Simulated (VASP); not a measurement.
# CuSi16 (a cell with a defect) in VASP: notebook, part 2 of 2

VASP 6.6.1. Earlier steps stand in the parts before.

## Step 3: Single point, PBE+D3(BJ), collinear spin

The input, INCAR:

```
SYSTEM = CuSi16
PREC = Accurate ; ENCUT = 520
EDIFF = 1E-7 ; ISMEAR = 0
SIGMA = 0.05 ; LREAL = Auto
LASPH = .True. ; NELM = 150
ALGO = Normal ; ISIF = 2
LWAVE = .False. ; LCHARG = .False.
ISPIN = 2 ; MAGMOM = 0 0 0 0 0 0 0 0 0 0 0 0 0 0 0 0 1
LORBIT = 11 ; LMAXMIX = 4
GGA = PE ; IVDW = 12
NBANDS = 56
```

The input, KPOINTS:

```
Automatic mesh
0
Gamma
  2 2 2
  0 0 0
```

The input, POSCAR:

```
CuSi16
1.0
    0.0000000000      5.4300000000      5.4300000000
    5.4300000000      0.0000000000      5.4300000000
    5.4300000000      5.4300000000      0.0000000000
Si Cu
16 1
Direct
    0.0002201095      0.0000791472      0.0002320905
    0.1252876336      0.1244622141      0.1253217868
    0.0002318187     -0.0001359619      0.4998616145
    0.1237844752      0.1246503488      0.6258798336
    0.0003253887      0.4990015999      0.0003285798
    0.1241615119      0.6257253839      0.1241149242
   -0.0064249446      0.5022258582      0.5019860498
    0.1240274675      0.6255064120      0.6259823650
    0.4998275047     -0.0001219106      0.0002475919
    0.6258677506      0.1246788217      0.1237635052
    0.5013461968     -0.0040283882      0.5013385660
    0.6258751880      0.1243135808      0.6258914266
    0.5020324619      0.5022677500     -0.0065444015
    0.6259791615      0.6255207205      0.1239981391
    0.5017537883      0.5017467856      0.5017374652
    0.6241369626      0.6265149662      0.6240147592
    0.3737810652      0.3771859316      0.3736200838
```

Potentials or basis: VASP PAW PBE potentials, release 64 (Si, Cu).

Run with:

```console
cat potpaw_PBE.64/Si/POTCAR potpaw_PBE.64/Cu/POTCAR > POTCAR
mpirun -np 1 vasp_std > vasp.out
```

OUTCAR:

```text
SYSTEM = CuSi16
   PREC = Accurate
   ENCUT = 520
   EDIFF = 1E-7
   ISMEAR = 0
   LREAL = Auto
   LASPH = .True.
   NELM = 150
   ISIF = 2
   ISPIN = 2
   LORBIT = 11
   GGA = PE
   IVDW = 12
 IVDW          = 12

 ion  position               nearest neighbor table
   1  0.000  0.000  0.000-   4 2.35  10 2.35   6 2.35   2 2.35
   2  0.125  0.124  0.125-   5 2.35   3 2.35   9 2.35   1 2.35
   3  0.000  1.000  0.500-  12 2.35   4 2.35   8 2.35   2 2.35
   4  0.124  0.125  0.626-   1 2.35   3 2.35  11 2.37   7 2.37  17 2.73
   5  0.000  0.499  0.000-   8 2.35  14 2.35   6 2.35   2 2.35
   6  0.124  0.626  0.124-   5 2.35   1 2.35   7 2.37  13 2.37  17 2.71
   7  0.994  0.502  0.502-  16 2.32   4 2.37   8 2.37   6 2.37  17 2.38
   8  0.124  0.626  0.626-   5 2.35   3 2.35  15 2.37   7 2.37  17 2.72
   9  0.500  1.000  0.000-  12 2.35  10 2.35  14 2.35   2 2.35
  10  0.626  0.125  0.124-   1 2.35   9 2.35  11 2.37  13 2.37  17 2.73
  11  0.501  0.996  0.501-  16 2.32  12 2.37   4 2.37  10 2.37  17 2.39
  12  0.626  0.124  0.626-   9 2.35   3 2.35  11 2.37  15 2.37  17 2.74
  13  0.502  0.502  0.993-  16 2.32  10 2.37  14 2.37   6 2.37  17 2.38
  14  0.626  0.626  0.124-   5 2.35   9 2.35  15 2.37  13 2.37  17 2.72
  15  0.502  0.502  0.502-  16 2.32  12 2.37   8 2.37  14 2.37  17 2.39
  16  0.624  0.627  0.624-  15 2.32   7 2.32  13 2.32  11 2.32
  17  0.374  0.377  0.374-  13 2.38   7 2.38  15 2.39  11 2.39   6 2.71  14 2.72   8 2.72  10 2.73
                             4 2.73  12 2.74

  LATTYP: Found a face centered cubic cell.
 ALAT       =    10.8600000000

  Lattice vectors:

 A1 = (   0.0000000000,   5.4300000000,   5.4300000000)
 A2 = (   5.4300000000,   0.0000000000,   5.4300000000)
 A3 = (   5.4300000000,   5.4300000000,   0.0000000000)

Analysis of symmetry for initial positions (statically):
=====================================================================
 Subroutine PRICEL returns:
 Original cell was already a primitive cell.

 Routine SETGRP: Setting up the symmetry group for a
 face centered cubic supercell.

 Subroutine GETGRP returns: Found  1 space group operations
 (whereof  1 operations were pure point group operations)
[... 622 lines left out ...]
      1      -5.9296      1.00000
      2      -3.5401      1.00000
      3      -3.5395      1.00000
      4      -3.5385      1.00000
      5      -3.5171      1.00000
      6      -2.0116      1.00000
[... 405 lines left out ...]
     48      10.4728      0.00000
     49      10.4857      0.00000
 [bands above 49 left out]

------------------------ aborting loop because EDIFF is reached ----------------------------------------

 Edisp (eV)   -5.66886

 E8    (eV) :    -2.3510

  FORCE on cell =-STRESS in cart. coord.  units (eV):
  Direction    XX          YY          ZZ          XY          YZ          ZX
  --------------------------------------------------------------------------------------
  -------------------------------------------------------------------------------------
  Total       2.86494     2.86885     2.86505     0.01433     0.01217    -0.03712
  in kB      14.33495    14.35452    14.33550     0.07172     0.06089    -0.18572
  external pressure =       14.34 kB  Pullay stress =        0.00 kB

 VOLUME and BASIS-vectors are now :
 -----------------------------------------------------------------------------
  energy-cutoff  :      520.00
  volume of cell :      320.21
      direct lattice vectors                 reciprocal lattice vectors
     0.000000000  5.430000000  5.430000000    -0.092081031  0.092081031  0.092081031
     5.430000000  0.000000000  5.430000000     0.092081031 -0.092081031  0.092081031
     5.430000000  5.430000000  0.000000000     0.092081031  0.092081031 -0.092081031

 POSITION                                       TOTAL-FORCE (eV/Angst)
 -----------------------------------------------------------------------------------
      0.00169      0.00246      0.00162         0.008102      0.007801      0.008241
      1.35633      1.36081      1.35614         0.001610     -0.005147      0.001951
      8.14351      2.71551      5.43052        -0.006217     -0.009042      0.007332
      4.07538      4.07068      1.34900        -0.002581      0.002058     -0.003734
      2.71136      0.00355      2.71135        -0.008997      0.009206     -0.008938
      4.07163      1.34814      4.07189         0.000258     -0.004275      0.000039
[... 9 lines left out ...]
      6.79038      6.77746      6.79104        -0.002087      0.007813     -0.002462
      4.07688      4.05839      4.07775        -0.000686      0.002868     -0.000885
 -----------------------------------------------------------------------------------
    total drift:                                0.000199     -0.001699     -0.000042

  FREE ENERGIE OF THE ION-ELECTRON SYSTEM (eV)
  ---------------------------------------------------
  free  energy   TOTEN  =       -93.1246429407 eV

  energy  without entropy=      -93.1076303814  energy(sigma->0) =      -93.11613666

 total charge

# of ion       s       p       d       tot
------------------------------------------
    1        0.741   0.955   0.000   1.696
    2        0.740   0.960   0.000   1.700
    3        0.741   0.955   0.000   1.696
    4        0.736   0.949   0.000   1.685
    5        0.741   0.955   0.000   1.696
    6        0.736   0.949   0.000   1.685
[... 9 lines left out ...]
   16        0.778   0.947   0.000   1.725
   17        0.486   0.399   9.220  10.105
--------------------------------------------------
tot         12.312  15.696   9.220  37.228

 magnetization (x)

# of ion       s       p       d       tot
------------------------------------------
    1        0.000   0.000   0.000   0.000
    2        0.000  -0.000   0.000   0.000
    3        0.000   0.000   0.000   0.000
    4        0.000   0.000   0.000   0.000
    5        0.000   0.000   0.000   0.000
    6        0.000   0.000   0.000   0.000
[... 9 lines left out ...]
   16        0.001   0.001   0.000   0.002
   17        0.002   0.000  -0.000   0.002
--------------------------------------------------
tot          0.004   0.002  -0.000   0.006
```

OSZICAR:

```text
N       E                     dE             d eps       ncg     rms          rms(c)
DAV:   1     0.325076065033E+03    0.32508E+03   -0.27826E+04  1792   0.116E+03
DAV:   2    -0.524537327548E+02   -0.37753E+03   -0.34809E+03  1912   0.229E+02
DAV:   3    -0.895193509272E+02   -0.37066E+02   -0.34926E+02  2384   0.739E+01
[... 18 lines left out ...]
DAV:  22    -0.874557866428E+02   -0.75128E-05   -0.10060E-04  2368   0.323E-02    0.227E-02
DAV:  23    -0.874557922609E+02   -0.56181E-05   -0.34008E-06  2736   0.342E-02    0.266E-02
DAV:  24    -0.874557812350E+02    0.11026E-04   -0.96868E-06  2616   0.883E-02    0.157E-02
DAV:  25    -0.874557776737E+02    0.35612E-05   -0.14539E-05  2776   0.819E-02    0.412E-03
DAV:  26    -0.874557780424E+02   -0.36861E-06   -0.40632E-06  2696   0.741E-03    0.140E-03
DAV:  27    -0.874557780423E+02    0.53660E-10   -0.37236E-08  1344   0.883E-04
   1 F= -.93124643E+02 E0= -.93116137E+02  d E =-.170126E-01  mag=     0.0196
```

Run time: 11 min. Hardware: 1 thread of Intel Xeon 6975P-C (Granite Rapids), shared host; peak memory 0.73 GiB.

Results:

| Quantity | Value |
| --- | --- |
| Free energy | -93.1246 eV |
| Pressure | 1.4 GPa |
| Largest force | 0.019 eV/Å |
| Net moment | 0.02 μB per cell |
| Valence electrons inside the program's atomic spheres | Si 1.70, 1.69, 1.73 (each value once); Cu 10.11 |
| Dispersion energy per atom | -0.333 eV |

Forces in eV/Å, atoms in the order of the input:
```
Si   0.008  0.008  0.008
Si   0.002 -0.005  0.002
Si  -0.006 -0.009  0.007
Si  -0.003  0.002 -0.004
Si  -0.009  0.009 -0.009
Si   0.000 -0.004  0.000
Si   0.012 -0.010 -0.012
Si   0.004  0.000  0.002
Si   0.007 -0.009 -0.006
Si  -0.004  0.002 -0.003
Si  -0.005  0.005 -0.005
Si  -0.001  0.001 -0.001
Si  -0.012 -0.010  0.012
Si   0.002  0.001  0.004
Si   0.007  0.008  0.007
Si  -0.002  0.008 -0.002
Cu  -0.001  0.003 -0.001
```

Caveat: the k points lie up to 0.50 Å⁻¹ apart.
